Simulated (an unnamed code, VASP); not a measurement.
**One calculation of CuO, two programs**

The input POSCAR:

```
CuO
1.0
    1.9776053960     -2.1390962088      0.0000000000
    1.9776053960      2.1390962088      0.0000000000
    0.0000000000      0.0000000000      5.1213234137
Cu O
2 2
Direct
    0.5000000000      0.0000000000      0.0000000000
    0.0000000000      0.5000000000      0.5000000000
    0.5000000000      0.5000000000      0.2500000000
    0.5000000000      0.5000000000      0.7500000000
```

The input INCAR.step1:

```
SYSTEM = CuO
PREC = Accurate
ENCUT = 520
ISMEAR = -1
SIGMA = 0.05
LREAL = .FALSE.
LASPH = .TRUE.
NELM = 60
NBANDS = 25
GGA = PE
ALGO = Normal
EDIFF = 1E-4
LWAVE = .TRUE.
LCHARG = .FALSE.
```

INCAR.step2

```
SYSTEM = CuO
PREC = Accurate
ENCUT = 520
EDIFF = 1E-7
ISMEAR = -1
SIGMA = 0.05
LREAL = .FALSE.
LASPH = .TRUE.
NELM = 60
ALGO = Normal
ISIF = 2
LWAVE = .FALSE.
LCHARG = .FALSE.
METAGGA = R2SCAN
LMIXTAU = .TRUE.
NBANDS = 25
ISTART = 1
```

The input KPOINTS:

```
Automatic mesh
0
G
  9 9 5
  0 0 0
```

input.yaml

```yaml
crystal:
  lattice:
    - [1.977605396, -2.1390962088, 0.0]
    - [1.977605396, 2.1390962088, 0.0]
    - [0.0, 0.0, 5.1213234137]
  atoms:
    - { symbol: Cu, position: [0.5, 0.0, 0.0] }
    - { symbol: Cu, position: [0.0, 0.5, 0.5] }
    - { symbol: O, position: [0.5, 0.5, 0.25] }
    - { symbol: O, position: [0.5, 0.5, 0.75] }
hamiltonian:
  xc: r2scan
  pseudopotentials: { kind: paw }
kpoints:
  mp_grid: { grid: [9, 9, 5] }
scf:
  occupations: { method: fermi_dirac, width: 0.05 }
output:
  forces: true
  stress: true
  eigenvalues: true
  write_density: true
  write_potential: true
  elf: true
  volumetric_format: npy
```

Alike in both runs: task single point; functional r2SCAN; k mesh 9 × 9 × 5; occupations fermi-dirac, width 0.05 eV; no spin polarisation.

|  | VASP | unnamed code |
| --- | --- | --- |
| version | VASP 6.6.1 | unnamed code |
| potentials or method | VASP PAW PBE potentials, release 64 (Cu, O) | unnamed-code PAW |
| plane-wave cutoff (eV) | 520 | 500 |
| valence electrons in the cell | 34 | 50 |

VASP gave:

* gap on the k mesh at the Fermi level (eV): none
* pressure (GPa): -0.7
* traceless stress, the component that is largest in VASP (GPa): -0.71

Question: What did the unnamed code give for the same quantities?

Answer: gap on the k mesh at the Fermi level (eV): none; pressure (GPa): -1.7; traceless stress, the component that is largest in VASP (GPa): -0.67.

VASP's potentials were made for PBE, not for r2SCAN. A gap of «none» marks a metal or a gap that the smearing closes. The functional is the same, so the differences come from potentials, cutoffs and numerics. VASP's potentials hold 34 valence electrons a cell and the unnamed code's 50, so a difference there can come from the potentials and not from the codes.

Cost of the runs:

- unnamed code: 9.1 s of wall time on 2 threads of an Arm Neoverse V2, started by `dft run input.yaml --threads 2 --pin off --max-ram 5632MiB --backend cpu --events-out ev --progress --plain --runs-dir out`.

Each time is that of a single run on a host shared with other jobs, which can slow it. A time includes anything else that the run computed. The unnamed code was a development build. These times show the scale of the cost.
